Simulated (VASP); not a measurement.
# Ir (P6/mmm) in VASP: further runs

The runs below take Ir through single point, with PBE.

Everything below comes from runs of VASP 6.6.1. Logs are shortened: lines on timing, memory, paths and dates and some standing lists are left out, and cuts for length are marked.

## (1) The cell of the first run

It takes space group P6/mmm (No. 191, hexagonal). The conventional cell has a = 4.320 Å, b = 4.320 Å, c = 2.666 Å, α = 90.00°, β = 90.00°, γ = 120.00°. Within 3.5 Å of Ir (site symmetry 6/mmm) lie 14 Ir at 2.67 to 2.83 Å. Within 3.3 Å of Ir (site symmetry -6m2) lie 11 Ir at 2.49 to 2.83 Å.

This isn't the form of Ir at room conditions, which is fcc.

## (2) Single point, PBE, collinear spin (14.36 Å³/atom)

Contents of INCAR:

```
SYSTEM = Ir
ALGO     = Normal         ! electronic algorithm
EDIFF    = 1E-7           ! SCF threshold, eV
ENCUT    = 520            ! plane-wave cutoff, eV
GGA      = PE             ! functional
ISIF     = 2              ! what is computed and relaxed
ISMEAR   = -1             ! smearing method
ISPIN    = 2              ! spin polarisation
LASPH    = .TRUE.         ! aspherical terms in the spheres
LCHARG   = .FALSE.        ! write CHGCAR
LMAXMIX  = 4              ! l up to which the mixer works
LORBIT   = 11             ! projections on sites
LREAL    = .FALSE.        ! projectors in reciprocal space
LWAVE    = .FALSE.        ! write WAVECAR
MAGMOM   = 1 1 1          ! initial moments
NBANDS   = 24             ! bands
NELM     = 150            ! most SCF steps
PREC     = Accurate       ! precision mode
SIGMA    = 0.05           ! smearing width, eV
```

Contents of KPOINTS:

```
k-points
0
G
  11 11 15
  0 0 0
```

Contents of POSCAR:

```
Ir
1.0
    4.3196161611      0.0000000000      0.0000000000
   -2.1598080805      3.7408973301      0.0000000000
    0.0000000000      0.0000000000      2.6657272472
Ir
3
Direct
    1.0000000000      0.0000000000      0.0000000000
    0.3333333333      0.6666666667      0.5000000000
    0.6666666667      0.3333333333      0.5000000000
```

Potentials or basis: VASP PAW PBE potentials, release 64 (Ir).

Started as:

```sh
> cat potpaw_PBE.64/Ir/POTCAR > POTCAR
> mpirun -np 1 vasp_std > vasp.out
```

OUTCAR:

```text
SYSTEM = Ir
   EDIFF = 1E-7
   ENCUT = 520
   GGA = PE
   ISIF = 2
   ISMEAR = -1
   ISPIN = 2
   LASPH = .TRUE.
   LORBIT = 11
   LREAL = .FALSE.
   NELM = 150
   PREC = Accurate

 ion  position               nearest neighbor table
   1  0.000  0.000  0.000-   2 2.83   3 2.83   2 2.83   3 2.83   2 2.83   2 2.83   3 2.83   3 2.83
                             3 2.83   3 2.83   2 2.83   2 2.83
   2  0.333  0.667  0.500-   3 2.49   3 2.49   3 2.49   1 2.83   1 2.83   1 2.83   1 2.83   1 2.83
                             1 2.83
   3  0.667  0.333  0.500-   2 2.49   2 2.49   2 2.49   1 2.83   1 2.83   1 2.83   1 2.83   1 2.83
                             1 2.83

  LATTYP: Found a hexagonal cell.
 ALAT       =     4.3196161611
 C/A-ratio  =     0.6171213246

  Lattice vectors:

 A1 = (   4.3196161611,   0.0000000000,   0.0000000000)
 A2 = (  -2.1598080805,   3.7408973301,   0.0000000000)
 A3 = (   0.0000000000,   0.0000000000,   2.6657272472)

Analysis of symmetry for initial positions (statically):
=====================================================================
 Subroutine PRICEL returns:
 Original cell was already a primitive cell.

 Routine SETGRP: Setting up the symmetry group for a
 hexagonal supercell.

 Subroutine GETGRP returns: Found 24 space group operations
 (whereof 24 operations were pure point group operations)
 out of a pool of 24 trial point group operations.

The static configuration has the point symmetry D_6h.

Analysis of symmetry for dynamics (positions and initial velocities):
=====================================================================
 Subroutine PRICEL returns:
 Original cell was already a primitive cell.

 Routine SETGRP: Setting up the symmetry group for a
 hexagonal supercell.

 Subroutine GETGRP returns: Found 24 space group operations
 (whereof 24 operations were pure point group operations)
 out of a pool of 24 trial point group operations.

The dynamic configuration has the point symmetry D_6h.

Analysis of structural, dynamic, and magnetic symmetry:
=====================================================================
 Subroutine PRICEL returns:
 Original cell was already a primitive cell.

 Routine SETGRP: Setting up the symmetry group for a
 hexagonal supercell.

 Subroutine GETGRP returns: Found 24 space group operations
 (whereof 24 operations were pure point group operations)
 out of a pool of 24 trial point group operations.

The overall configuration has the point symmetry D_6h.

 Subroutine INISYM returns: Found 24 space group operations
 (whereof 24 operations are pure point group operations),
 and found     1 'primitive' translations

----------------------------------------------------------------------------------------

                                     Primitive cell

  volume of cell :      43.0761

  direct lattice vectors                    reciprocal lattice vectors
     4.319616161  0.000000000  0.000000000     0.231502051  0.133657771  0.000000000
    -2.159808080  3.740897330  0.000000000     0.000000000  0.267315543  0.000000000
     0.000000000  0.000000000  2.665727247     0.000000000  0.000000000  0.375132152

  length of vectors
     4.319616161  4.319616161  2.665727247     0.267315543  0.267315543  0.375132152

  position of ions in fractional coordinates (direct lattice)
     0.000000000  0.000000000  0.000000000
     0.333333333  0.666666667  0.500000000
     0.666666667  0.333333333  0.500000000

  ion indices of the primitive-cell ions
   primitive index   ion index
                 1           1
                 2           2
                 3           3

----------------------------------------------------------------------------------------

 KPOINTS: k-points

Automatic generation of k-mesh.
 Grid dimensions read from file:
 generate k-points for:   11   11   15

 Generating k-lattice:

  Cartesian coordinates                     Fractional coordinates (reciprocal lattice)
     0.021045641  0.012150706  0.000000000     0.090909091 -0.000000000  0.000000000
     0.000000000  0.024301413  0.000000000     0.000000000  0.090909091  0.000000000
     0.000000000  0.000000000  0.025008810     0.000000000  0.000000000  0.066666667

  Length of vectors
     0.024301413  0.024301413  0.025008810

  Shift w.r.t. Gamma in fractional coordinates (k-lattice)
     0.000000000  0.000000000  0.000000000

 Subroutine IBZKPT returns following result:
 ===========================================

 Found    128 irreducible k-points:

 Following reciprocal coordinates:
            Coordinates               Weight
  0.000000  0.000000  0.000000      1.000000
  0.090909  0.000000  0.000000      6.000000
  0.181818  0.000000  0.000000      6.000000
  0.272727  0.000000  0.000000      6.000000
  0.363636  0.000000  0.000000      6.000000
  0.454545  0.000000  0.000000      6.000000
[... 16 lines left out ...]
  0.090909  0.090909  0.066667     12.000000
  0.181818  0.090909  0.066667     24.000000
 [... further k-points ...]
   k-points           NKPTS =    128   k-points in BZ     NKDIM =    128   number of bands    NBANDS=     24
   number of dos      NEDOS =    301   number of ions     NIONS =      3
   total plane-waves  NPLWV =  20480
   dimension x,y,z NGX =    32 NGY =   32 NGZ =   20
   dimension x,y,z NGXF=    64 NGYF=   64 NGZF=   40
   ions per type =               3
   NGX,Y,Z   is equivalent  to a cutoff of  12.32, 12.32, 12.47 a.u.
   NGXF,Y,Z  is equivalent  to a cutoff of  24.63, 24.63, 24.95 a.u.
 SYSTEM =  Ir
   PREC   = accura    normal or accurate (medium, high low for compatibility)
   ISTART =      0    job   : 0-new  1-cont  2-samecut
   ICHARG =      2    charge: 1-file 2-atom 10-const
   ISPIN  =      2    spin polarized calculation?
   LNONCOLLINEAR =      F non collinear calculations
   LSORBIT =      F    spin-orbit coupling
   LASPH  =      T    aspherical Exc in radial PAW
   ENCUT  =  520.0 eV  38.22 Ry    6.18 a.u.   8.03  8.03  4.96*2*pi/ulx,y,z
   NELM   =    150;   NELMIN=  2; NELMDL= -5     # of ELM steps
   EDIFF  = 0.1E-06   stopping-criterion for ELM
   LREAL  =      F    real-space projection
   EDIFFG = 0.1E-05   stopping-criterion for IOM
   NSW    =      0    number of steps for IOM
   IBRION =     -1    ionic relax: 0-MD 1-quasi-New 2-CG
   NFREE  =      0    steps in history (QN), initial steepest desc. (CG)
   ISIF   =      2    stress and relaxation
   ISYM   =      2    0-nonsym 1-usesym 2-fastsym
   POTIM  = 0.5000    time-step for ionic-motion
   TEBEG  =    0.0;   TEEND  =   0.0 temperature during run
   PSTRESS=    0.0 pullay stress
   NELECT =      27.0000    total number of electrons
   NUPDOWN=      -1.0000    fix difference up-down
   EMIN   =  10.00;   EMAX   =-10.00  energy-range for DOS
   EFERMI =   0.00;   METHOD = LEGACY
   ISMEAR =    -1;   SIGMA  =   0.05  broadening in eV -4-tet -1-fermi 0-gaus
   EFERMI_NEDOS =   21; number of points for ismear=-14 and -15
   IALGO  =     38    algorithm
   IMIX   =      4    mixing-type and parameters
     AMIX     =   0.40;   BMIX     =  1.00
     AMIX_MAG =   1.60;   BMIX_MAG =  1.00
  volume/ion in A,a.u.               =      14.36        96.90
  Fermi-wavevector in a.u.,A,eV,Ry     =   1.401040  2.647582 26.707054  1.962913
  Thomas-Fermi vector in A             =   2.523941
   LORBIT       =     11    0 simple, 1 ext, 2 COOP (PROOUT), +10 PAW based schemes
   GGA     = PE    functional components
   LHFCALC =     F    Hartree Fock is set to
   AEXX    =    0.0000 exact exchange contribution
   IVDW    =     0    specifies the selected vdW correction
   LEPSILON=     F    determine dielectric tensor
   LRPA    =     F    only Hartree local field effects (RPA)
 spin polarized calculation
  energy-cutoff  :      520.00
  volume of cell :       43.08
 maximum number of plane-waves:      1179
   NGX = 17   NGY = 17   NGZ =  9

 number of electron      27.0000002 magnetization      -0.0014719

 number of electron      27.0000002 magnetization       0.0001031

 Free energy of the ion-electron system (eV)
  ---------------------------------------------------
  ext. energy  EPLUGINS =         0.00000000
  ---------------------------------------------------
  free energy    TOTEN  =       -25.49154733 eV

  energy without entropy =      -25.45275521  energy(sigma->0) =      -25.47215127

 E-fermi :  10.1487     XC(G=0): -13.8804

 val. band max:       10.1364413579   @ k =   0.2727   0.1818   0.1333
 cond. band min:      10.1496143561   @ k =   0.4545   0.0000   0.0667
 fundamental gap:      0.0131729982
 Fermi energy:        10.1486571826

 spin component 1

 k-point     1 :       0.0000    0.0000    0.0000
  band No.  band energies     occupation
      1      -0.8029      1.00000
      2       2.8869      1.00000
      3       5.2457      1.00000
      4       5.5198      1.00000
      5       5.5198      1.00000
      6       5.5259      1.00000
[... 16 lines left out ...]
     23      22.6388      0.00000
     24      26.8242      0.00000

 k-point     2 :       0.0909    0.0000    0.0000
  band No.  band energies     occupation
      1      -0.6720      1.00000
      2       2.9278      1.00000
      3       4.7274      1.00000
      4       5.0824      1.00000
      5       5.1522      1.00000
      6       5.8155      1.00000
[... 16 lines left out ...]
     23      22.9535      0.00000
     24      26.8328      0.00000
[... 565 lines left out ...]
     23      23.1112      0.00000
     24      26.7209      0.00000

 k-point    24 :       0.1818    0.0909    0.0667
  band No.  band energies     occupation
      1       0.1966      1.00000
      2       3.1356      1.00000
      3       3.7876      1.00000
      4       4.1056      1.00000
      5       5.1020      1.00000
      6       5.8274      1.00000
[... 16 lines left out ...]
     23      24.0903      0.00000
     24      26.3630      0.00000

 [... further k-points ...]

 spin component 2

 k-point     1 :       0.0000    0.0000    0.0000
  band No.  band energies     occupation
      1      -0.8029      1.00000
      2       2.8869      1.00000
      3       5.2457      1.00000
      4       5.5198      1.00000
      5       5.5198      1.00000
      6       5.5259      1.00000
[... 16 lines left out ...]
     23      22.6388      0.00000
     24      26.8242      0.00000

 k-point     2 :       0.0909    0.0000    0.0000
  band No.  band energies     occupation
      1      -0.6720      1.00000
      2       2.9278      1.00000
      3       4.7274      1.00000
      4       5.0824      1.00000
      5       5.1522      1.00000
      6       5.8155      1.00000
[... 16 lines left out ...]
     23      22.9535      0.00000
     24      26.8328      0.00000
[... 565 lines left out ...]
     23      23.1112      0.00000
     24      26.7209      0.00000

 k-point    24 :       0.1818    0.0909    0.0667
  band No.  band energies     occupation
      1       0.1966      1.00000
      2       3.1356      1.00000
      3       3.7876      1.00000
      4       4.1056      1.00000
      5       5.1020      1.00000
      6       5.8274      1.00000
[... 16 lines left out ...]
     23      24.0904      0.00000
     24      26.3630      0.00000

 [... further k-points ...]

------------------------ aborting loop because EDIFF is reached ----------------------------------------

  FORCE on cell =-STRESS in cart. coord.  units (eV):
  Direction    XX          YY          ZZ          XY          YZ          ZX
  --------------------------------------------------------------------------------------
  -------------------------------------------------------------------------------------
  Total        4.2820434      4.2820434      3.6745531      0.0000000      0.0000000      0.0000000
  in kB      159.2667043    159.2667043    136.6716545      0.0000000      0.0000000      0.0000000
  external PRESSURE =     151.7350210 kB  Pullay stress =       0.0000000 kB

 VOLUME and BASIS-vectors are now :
 -----------------------------------------------------------------------------
  energy-cutoff  :      520.00
  volume of cell :       43.08
      direct lattice vectors                 reciprocal lattice vectors
     4.319616161  0.000000000  0.000000000     0.231502051  0.133657771  0.000000000
    -2.159808080  3.740897330  0.000000000     0.000000000  0.267315543  0.000000000
     0.000000000  0.000000000  2.665727247     0.000000000  0.000000000  0.375132152

 POSITION                                       TOTAL-FORCE (eV/Angst)
 -----------------------------------------------------------------------------------
      0.00000      0.00000      0.00000        -0.000000      0.000000      0.000000
     -0.00000      2.49393      1.33286         0.000000     -0.000000      0.000000
      2.15981      1.24697      1.33286        -0.000000      0.000000      0.000000
 -----------------------------------------------------------------------------------
    total drift:                               -0.000000      0.000000      0.000000

  FREE ENERGIE OF THE ION-ELECTRON SYSTEM (eV)
  ---------------------------------------------------
  free  energy   TOTEN  =       -25.4915473284 eV

  energy  without entropy=      -25.4527552150  energy(sigma->0) =      -25.47215127

 total charge

# of ion       s       p       d       tot
------------------------------------------
    1        0.630   0.670   6.957   8.257
    2        0.707   0.747   7.028   8.482
    3        0.707   0.747   7.028   8.482
--------------------------------------------------
tot          2.044   2.164  21.014  25.222

 magnetization (x)

# of ion       s       p       d       tot
------------------------------------------
    1        0.000  -0.000   0.000   0.000
    2        0.000  -0.000   0.000   0.000
    3        0.000  -0.000   0.000   0.000
--------------------------------------------------
tot          0.000  -0.000   0.000   0.000
```

It took 2.6 min on 1 thread of Intel Xeon Platinum 8488C (Sapphire Rapids), shared host; peak memory 0.3 GiB.

Results:

| Item | Value |
| --- | --- |
| Free energy | -25.4915 eV |
| Pressure | 15.2 GPa |
| Net moment | 0.00 μB per cell |
| Valence electrons inside the program's atomic spheres | Ir 8.26, 8.48 (each value once) |

Caveat: the cell stands under pressure; spin-orbit coupling is left out, which moves the levels of the heavy elements.

(Part 1 of 2 ends here.)
